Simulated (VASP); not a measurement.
# Ti2CO2 in VASP: single point with HSE06

Aim: the single point of Ti2CO2 with HSE06.

All numbers are computed with VASP 6.6.1; they aren't measurements. Logs are shortened: lines on timing, memory, paths and dates and some standing lists are left out, and cuts for length are marked.

### Step 1. The cell of the first run

The cell holds a slab with vacuum, 5 atoms: a = 2.951 Å, b = 2.951 Å, c = 29.600 Å, α = 90.00°, β = 90.00°, γ = 120.00°.

### Step 2. Single point, HSE06

Contents of POSCAR:

```
Ti2CO2
1.0
    2.9513873948      0.0000000000      0.0000000000
   -1.4756936974      2.5559764603      0.0000000000
    0.0000000000      0.0000000000     29.6000000000
O Ti C
2 2 1
Direct
    0.6666666667      0.3333333333      0.2598229590
    0.3333333333      0.6666666667      0.4113004947
    0.3333333333      0.6666666667      0.2911818749
    0.6666666667      0.3333333333      0.3796823691
    0.0000000000      0.0000000000      0.3355112095
```

Contents of INCAR.step1:

```
SYSTEM = Ti2CO2
PREC = Accurate
ENCUT = 520
EDIFF = 1E-5
ISMEAR = 0
SIGMA = 0.04
LREAL = .False.
LASPH = .True.
NELM = 120
ALGO = Normal
ISIF = 2
LWAVE = .True.
LCHARG = .False.
LDIPOL = .True.
IDIPOL = 3
DIPOL = 0.5 0.5 0.335
NBANDS = 28
GGA = PE
GGA_COMPAT = .False.
NELMDL = -8
```

Contents of INCAR.step2:

```
SYSTEM = Ti2CO2
PREC = Accurate
ENCUT = 520
EDIFF = 1E-6
ISMEAR = 0
SIGMA = 0.04
LREAL = .False.
LASPH = .True.
NELM = 120
ALGO = Normal
ISIF = 2
LWAVE = .False.
LCHARG = .False.
LDIPOL = .True.
IDIPOL = 3
DIPOL = 0.5 0.5 0.335
GGA = PE
LHFCALC = .True.
HFSCREEN = 0.2079
PRECFOCK = Normal
NBANDS = 28
ISTART = 1
GGA_COMPAT = .False.
```

Contents of KPOINTS:

```
regular mesh
0
Gamma
  6 6 1
  0 0 0
```

Potentials or basis: VASP PAW PBE potentials, release 64 (O, Ti_sv, C).

The run is started by

```bash
$ cat potpaw_PBE.64/O/POTCAR potpaw_PBE.64/Ti_sv/POTCAR potpaw_PBE.64/C/POTCAR > POTCAR
$ cp INCAR.step1 INCAR
$ mpirun -np 1 vasp_std > vasp.out
$ cp INCAR.step2 INCAR
$ mpirun -np 1 vasp_std > vasp.out
```

OUTCAR:

```text
SYSTEM = Ti2CO2
   PREC = Accurate
   ENCUT = 520
   EDIFF = 1E-6
   ISMEAR = 0
   LREAL = .False.
   LASPH = .True.
   NELM = 120
   ISIF = 2
   GGA = PE
   LHFCALC = .True.
   HFSCREEN = 0.2079
   PRECFOCK = Normal
   ISTART = 1

 ion  position               nearest neighbor table
   1  0.667  0.333  0.260-   3 1.94   3 1.94   3 1.94
   2  0.333  0.667  0.411-   4 1.94   4 1.94   4 1.94
   3  0.333  0.667  0.291-   1 1.94   1 1.94   1 1.94   5 2.15   5 2.15   5 2.15
   4  0.667  0.333  0.380-   2 1.94   2 1.94   2 1.94   5 2.15   5 2.15   5 2.15
   5  0.000  0.000  0.336-   4 2.15   4 2.15   4 2.15   3 2.15   3 2.15   3 2.15

  LATTYP: Found a hexagonal cell.
 ALAT       =     2.9513873948
 C/A-ratio  =    10.0291815477

  Lattice vectors:

 A1 = (   2.9513873948,   0.0000000000,   0.0000000000)
 A2 = (  -1.4756936974,   2.5559764603,   0.0000000000)
 A3 = (   0.0000000000,   0.0000000000,  29.6000000000)

Analysis of symmetry for initial positions (statically):
=====================================================================
 Subroutine PRICEL returns:
 Original cell was already a primitive cell.

 Routine SETGRP: Setting up the symmetry group for a
 hexagonal supercell.

 Subroutine GETGRP returns: Found  6 space group operations
 (whereof  6 operations were pure point group operations)
 out of a pool of 24 trial point group operations.

The static configuration has the point symmetry C_3v.

Analysis of symmetry for dynamics (positions and initial velocities):
=====================================================================
 Subroutine PRICEL returns:
 Original cell was already a primitive cell.

 Routine SETGRP: Setting up the symmetry group for a
 hexagonal supercell.

 Subroutine GETGRP returns: Found  6 space group operations
 (whereof  6 operations were pure point group operations)
 out of a pool of 24 trial point group operations.

The dynamic configuration has the point symmetry C_3v.

 Subroutine INISYM returns: Found  6 space group operations
 (whereof  6 operations are pure point group operations),
 and found     1 'primitive' translations

----------------------------------------------------------------------------------------

                                     Primitive cell

  volume of cell :     223.2928

  direct lattice vectors                    reciprocal lattice vectors
[... 91 lines left out ...]
   EFERMI_NEDOS =   21; number of points for ismear=-14 and -15
   IALGO  =     38    algorithm
   IMIX   =      1    mixing-type and parameters
     AMIX     =   0.40;   BMIX     =  1.00
     AMIX_MAG =   1.60;   BMIX_MAG =  1.00
  volume/ion in A,a.u.               =      44.66       301.37
  Fermi-wavevector in a.u.,A,eV,Ry     =   0.922862  1.743956 11.587722  0.851674
  Thomas-Fermi vector in A             =   2.048435
   LORBIT       =      0    0 simple, 1 ext, 2 COOP (PROOUT), +10 PAW based schemes
   GGA     = PE    functional components
   LHFCALC =     T    Hartree Fock is set to
   PRECFOCK=normal    Normal, Fast or Accurate (Low or Medium for compatibility)
   ENCUT4O =  -1.0   cutoff for four orbital integrals eV
   NKREDX  =     1    reduce k-point grid by
   NKREDY  =     1    reduce k-point grid by
   NKREDZ  =     1    reduce k-point grid by
   AEXX    =    0.2500 exact exchange contribution
   HFSCREEN=    0.2079 screening length (either q_TF or 0.3 A-1)
   HFSCREENC=   0.2079 screening length for correlation (either q_TF or 0.3 A-1)
   ENCUTFOCK=  -1.0 apply spherical cutoff to Coloumb kernel
   IVDW    =     0    specifies the selected vdW correction
   LEPSILON=     F    determine dielectric tensor
   LRPA    =     F    only Hartree local field effects (RPA)
 non-spin polarized calculation
 Gauss-broadening in eV      SIGMA  =   0.04
  energy-cutoff  :      520.00
  volume of cell :      223.29
 maximum number of plane-waves:      6087
 NGX is ok and might be reduce to    24
  NGX = 18; NGY = 18; NGZ =180

 number of electron      39.9999999 magnetization

 dipolmoment           0.000000      0.000000      0.003084 electrons x Angstroem

 Free energy of the ion-electron system (eV)
  ---------------------------------------------------
  ext. energy  EPLUGINS =         0.00000000
  ---------------------------------------------------
  free energy    TOTEN  =       -54.46156684 eV

  energy without entropy =      -54.46156684  energy(sigma->0) =      -54.46156684

 E-fermi :  -2.7539     XC(G=0):  -2.4721

 val. band max:       -3.1046042806   @ k =   0.0000   0.0000   0.0000
 cond. band min:      -2.2797194667   @ k =   0.5000   0.0000   0.0000
 fundamental gap:      0.8248848140
 Fermi energy:        -2.7538593555

 k-point     1 :       0.0000    0.0000    0.0000
  band No.  band energies     occupation
      1     -65.6166      2.00000
      2     -65.5787      2.00000
      3     -40.3622      2.00000
      4     -40.1211      2.00000
      5     -39.9565      2.00000
      6     -39.9565      2.00000
[... 206 lines left out ...]
     27       2.2725      0.00000
     28       2.2981      0.00000

------------------------ aborting loop because EDIFF is reached ----------------------------------------

 vacuum level on the upper side and lower side of the slab       (xc-potential included)         0.037        -0.036

  FORCE on cell =-STRESS in cart. coord.  units (eV):
  Direction    XX          YY          ZZ          XY          YZ          ZX
  --------------------------------------------------------------------------------------
  -------------------------------------------------------------------------------------
  Total        3.5144859      3.5144859     -1.3235965     -0.0000000      0.0000000     -0.0000000
  in kB       25.2172435     25.2172435     -9.4971089     -0.0000000      0.0000000     -0.0000000
  external PRESSURE =      13.6457927 kB  Pullay stress =       0.0000000 kB

 VOLUME and BASIS-vectors are now :
 -----------------------------------------------------------------------------
  energy-cutoff  :      520.00
  volume of cell :      223.29
      direct lattice vectors                 reciprocal lattice vectors
     2.951387395  0.000000000  0.000000000     0.338823701  0.195619955  0.000000000
    -1.475693697  2.555976460  0.000000000     0.000000000  0.391239910  0.000000000
     0.000000000  0.000000000 29.600000000     0.000000000  0.000000000  0.033783784

 POSITION                                       TOTAL-FORCE (eV/Angst)
 -----------------------------------------------------------------------------------
      1.47569      0.85199      7.69076         0.000000     -0.000000      0.209383
     -0.00000      1.70398     12.17449        -0.000000     -0.000000     -0.339031
     -0.00000      1.70398      8.61898         0.000000     -0.000000      0.070267
      1.47569      0.85199     11.23860        -0.000000      0.000000      0.107531
      0.00000      0.00000      9.93113        -0.000000     -0.000000     -0.048150
 -----------------------------------------------------------------------------------
    total drift:                               -0.000000     -0.000000      0.000297

  FREE ENERGIE OF THE ION-ELECTRON SYSTEM (eV)
  ---------------------------------------------------
  free  energy   TOTEN  =       -54.4615668421 eV

  energy  without entropy=      -54.4615668421  energy(sigma->0) =      -54.46156684

 vacuum level on the upper side and lower side of the slab         3.161         3.086
```

Wall time 1.5 h (1 thread of Intel Xeon Platinum 8259CL at 2.50GHz (Skylake/Cascade Lake), shared host); peak memory 0.55 GiB.

What came out:

| Quantity | Value |
| --- | --- |
| Free energy | -54.4616 eV |
| Largest force | 0.339 eV/Å |
| Band gap on the k mesh | 0.82 eV (least direct gap 1.50 eV) |

Forces in eV/Å, atoms in the order of the input:
```
O    0.000  0.000  0.209
O    0.000  0.000 -0.339
Ti   0.000  0.000  0.070
Ti   0.000  0.000  0.108
C    0.000  0.000 -0.048
```

Caveat: the PAW data sets were made with another functional, which shifts forces and pressure a little.
